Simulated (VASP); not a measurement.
A run of VASP 6.6.1 is set up as follows.

INCAR

```
PREC = Accurate
ENCUT = 600
EDIFF = 1E-6
ISMEAR = 0
SIGMA = 0.05
LREAL = False
LASPH = True
NELM = 200
ALGO = Normal
ISIF = 2
LWAVE = False
LCHARG = False
ISPIN = 2
MAGMOM = 0.5 -0.5 0 0
LORBIT = 11
LMAXMIX = 4
LDAU = True
LDAUTYPE = 2
LDAUL = 2 -1
LDAUU = 3 0
LDAUJ = 0 0
LDAUPRINT = 1
GGA = PE
NBANDS = 29
GGA_COMPAT = False
```

The input KPOINTS:

```
regular mesh
0
Gamma
  7 7 4
```

The input POSCAR:

```
CuO
1.0
    2.3446497600     -1.7133998200      0.0000000000
    2.3446497600      1.7133998200      0.0000000000
   -0.8605499100      0.0000000000      5.0594394800
Cu O
2 2
Direct
    0.0032000000      0.4968000000      0.0000000000
    0.4968000000      0.0032000000      0.5000000000
    0.5714000000      0.4056000000      0.2537000000
    0.4056000000      0.5714000000      0.7537000000
```

Potentials or basis: VASP PAW PBE potentials, release 64 (Cu, O).

Launch:

```bash
$ cat potpaw_PBE.64/Cu/POTCAR potpaw_PBE.64/O/POTCAR > POTCAR
$ mpirun -np 1 vasp_std > vasp.out
```

Problem. Predict the pressure.

Solution. 4.6 GPa.

Problem. Estimate the band gap on the k mesh.

Solution. 0.35 eV (least direct gap 0.71 eV).

Problem. Predict the site moments.

Solution. Cu +0.53, -0.53; O -0.00, +0.00 μB.

Problem. Estimate the net moment.

Solution. 0.00 μB per cell.

Stress tensor (GPa, compression positive):
```
 4.00  0.00 -0.98
 0.00  4.69  0.00
-0.98  0.00  4.98
```

Caveat: the cell stands under pressure; semilocal functionals underestimate gaps, and a narrow one can read as zero. A k mesh can miss the band edges.

The PBE+U single point behind this (4 atoms in its input) took 6.2 min (wall time) on one MPI rank of virtual AMD Turin. The host was shared with other jobs.
